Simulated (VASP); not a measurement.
Wanted: the native input for a VASP 6.6.1 run.

```yaml
Task: single point
Functional: HSE06
Potentials_or_basis: VASP PAW PBE potentials, release 64 (Ge_d, Si)
Cutoff: 520 eV
k_mesh: 1 × 1 × 1
Occupations: fermi-dirac, width 0.05 eV
Spin: no spin polarisation
Dipole_correction: no
Grid_for_exact_exchange_PRECFOCK: Fast
Further_INCAR_settings: LREAL = Auto; ALGO = Normal; EDIFF = 1e-06; NBANDS = 266
Share_of_exact_exchange: 0.25
Screening_parameter: 0.2079 1/Å
```

Si11Ge5:

```
Ge Si
1.0
    11.00310    0.00000    0.00000
     0.00000   11.00310    0.00000
     0.00000    0.00000   11.00310
Ge Si
20 44
Direct
  0.00303 0.00391 0.00441
  0.00255 0.99779 0.49613
  0.49987 0.49944 0.99970
  0.12947 0.12733 0.62227
  0.25305 0.74782 0.00335
  0.74452 0.25143 0.49877
  0.74523 0.74974 0.99988
  0.87422 0.38031 0.62317
  0.87668 0.87256 0.12786
  0.87099 0.87161 0.62092
  0.25775 0.00117 0.75007
  0.74481 0.99992 0.24989
  0.74377 0.99982 0.74965
  0.87644 0.12844 0.37143
  0.87185 0.12765 0.87770
  0.87350 0.62026 0.87526
  0.00100 0.25296 0.75038
  0.00172 0.74624 0.74700
  0.12956 0.37867 0.87908
  0.12675 0.87550 0.87512
  0.00006 0.50020 0.00483
  0.00210 0.50241 0.49691
  0.49939 0.00141 0.00062
  0.49834 0.99906 0.49893
  0.49870 0.50088 0.49884
  0.12995 0.12883 0.12871
  0.12495 0.62257 0.12861
  0.12884 0.62323 0.62091
  0.62224 0.12801 0.12336
  0.61850 0.12518 0.62408
  0.62395 0.62507 0.12920
  0.62341 0.62423 0.62417
  0.25377 0.24963 0.00284
  0.25337 0.25359 0.49650
  0.25166 0.74947 0.49844
  0.74723 0.25389 0.00244
  0.74579 0.74560 0.49626
  0.37412 0.37453 0.12749
  0.37621 0.37606 0.62415
  0.37788 0.87777 0.12761
  0.37742 0.87271 0.62200
  0.87471 0.37612 0.12611
  0.25187 0.00057 0.25080
  0.25063 0.49954 0.25097
  0.25287 0.50163 0.74724
  0.75006 0.50028 0.25043
  0.74528 0.49983 0.74882
  0.37617 0.12572 0.37475
  0.37869 0.12855 0.87811
  0.37482 0.62533 0.37463
  0.37613 0.62523 0.87135
  0.87523 0.62457 0.37463
  0.00317 0.25434 0.24791
  0.00232 0.74687 0.25276
  0.49887 0.25025 0.24953
  0.49899 0.25117 0.74978
  0.49885 0.74995 0.25110
  0.49958 0.74924 0.74747
  0.12634 0.37695 0.37449
  0.12905 0.87232 0.37216
  0.62149 0.37806 0.37228
  0.62537 0.37391 0.87322
  0.62165 0.87319 0.37665
  0.61823 0.87476 0.87496
```

One way to write it, as run:

POSCAR

```
Si11Ge5
1.0
   11.0031040000      0.0000000000      0.0000000000
    0.0000000000     11.0031040000      0.0000000000
    0.0000000000      0.0000000000     11.0031040000
Ge Si
20 44
Direct
    0.0030280000      0.0039070000      0.0044090000
    0.0025520000      0.9977950000      0.4961280000
    0.4998740000      0.4994450000      0.9997050000
    0.1294690000      0.1273300000      0.6222660000
    0.2530530000      0.7478210000      0.0033460000
    0.7445150000      0.2514250000      0.4987700000
    0.7452310000      0.7497360000      0.9998840000
    0.8742240000      0.3803090000      0.6231660000
    0.8766810000      0.8725640000      0.1278560000
    0.8709880000      0.8716080000      0.6209180000
    0.2577470000      0.0011720000      0.7500710000
    0.7448100000      0.9999160000      0.2498870000
    0.7437660000      0.9998230000      0.7496550000
    0.8764390000      0.1284370000      0.3714300000
    0.8718470000      0.1276520000      0.8776980000
    0.8735020000      0.6202620000      0.8752590000
    0.0010020000      0.2529600000      0.7503780000
    0.0017160000      0.7462440000      0.7470030000
    0.1295600000      0.3786660000      0.8790810000
    0.1267530000      0.8754950000      0.8751210000
    0.0000650000      0.5002000000      0.0048290000
    0.0021020000      0.5024120000      0.4969070000
    0.4993900000      0.0014130000      0.0006240000
    0.4983450000      0.9990590000      0.4989310000
    0.4987040000      0.5008760000      0.4988380000
    0.1299450000      0.1288340000      0.1287150000
    0.1249520000      0.6225650000      0.1286080000
    0.1288430000      0.6232290000      0.6209050000
    0.6222360000      0.1280150000      0.1233640000
    0.6185040000      0.1251830000      0.6240750000
    0.6239460000      0.6250720000      0.1291980000
    0.6234130000      0.6242310000      0.6241690000
    0.2537750000      0.2496280000      0.0028430000
    0.2533660000      0.2535910000      0.4964970000
    0.2516580000      0.7494730000      0.4984370000
    0.7472310000      0.2538940000      0.0024360000
    0.7457850000      0.7455980000      0.4962590000
    0.3741160000      0.3745300000      0.1274890000
    0.3762060000      0.3760620000      0.6241540000
    0.3778820000      0.8777730000      0.1276130000
    0.3774210000      0.8727090000      0.6220040000
    0.8747130000      0.3761170000      0.1261080000
    0.2518710000      0.0005740000      0.2507970000
    0.2506330000      0.4995430000      0.2509690000
    0.2528730000      0.5016340000      0.7472430000
    0.7500610000      0.5002780000      0.2504310000
    0.7452830000      0.4998300000      0.7488190000
    0.3761740000      0.1257200000      0.3747500000
    0.3786930000      0.1285520000      0.8781060000
    0.3748200000      0.6253300000      0.3746320000
    0.3761280000      0.6252290000      0.8713450000
    0.8752340000      0.6245650000      0.3746300000
    0.0031680000      0.2543450000      0.2479100000
    0.0023190000      0.7468690000      0.2527600000
    0.4988730000      0.2502540000      0.2495340000
    0.4989850000      0.2511720000      0.7497840000
    0.4988490000      0.7499470000      0.2510980000
    0.4995790000      0.7492400000      0.7474740000
    0.1263440000      0.3769460000      0.3744900000
    0.1290510000      0.8723230000      0.3721620000
    0.6214880000      0.3780610000      0.3722800000
    0.6253670000      0.3739090000      0.8732230000
    0.6216470000      0.8731940000      0.3766500000
    0.6182340000      0.8747590000      0.8749560000
```

INCAR.step1

```
  ALGO = Normal
  EDIFF = 1E-5
  ENCUT = 520
  GGA = PE
  ISIF = 2
  ISMEAR = -1
  LASPH = True
  LCHARG = False
  LREAL = Auto
  LUSENCCL = False
  LWAVE = True
  NBANDS = 266
  NELM = 60
  PREC = Accurate
  SIGMA = 0.05
```

INCAR.step2

```
  ALGO = Normal
  EDIFF = 1E-6
  ENCUT = 520
  GGA = PE
  HFSCREEN = 0.2079
  ISIF = 2
  ISMEAR = -1
  ISTART = 1
  LASPH = True
  LCHARG = False
  LHFCALC = True
  LREAL = Auto
  LUSENCCL = False
  LWAVE = False
  NBANDS = 266
  NELM = 60
  PREC = Accurate
  PRECFOCK = Fast
  SIGMA = 0.05
```

KPOINTS

```
k-points
0
Gamma
  1 1 1
```

Potentials or basis: VASP PAW PBE potentials, release 64 (Ge_d, Si).

Command:

```console
$ cat potpaw_PBE.64/Ge_d/POTCAR potpaw_PBE.64/Si/POTCAR > POTCAR
$ cp INCAR.step1 INCAR
$ mpirun -np 1 vasp_gam > vasp.out
$ cp INCAR.step2 INCAR
$ mpirun -np 1 vasp_gam > vasp.out
```

It gave:

```yaml
Pressure: 0.8 GPa
Largest_force: 0.088 eV/Å
Band_gap_on_the_k_mesh: 1.19 eV
```

Caveat: the k points lie up to 0.57 Å⁻¹ apart; the PAW data sets were made with another functional, which shifts forces and pressure a little.

Wall time 8.8 min on 1 × NVIDIA H100 80GB with 1 thread of AMD EPYC 7R13 Processor (Zen 3), on a shared host, peak memory 1.7 GiB.
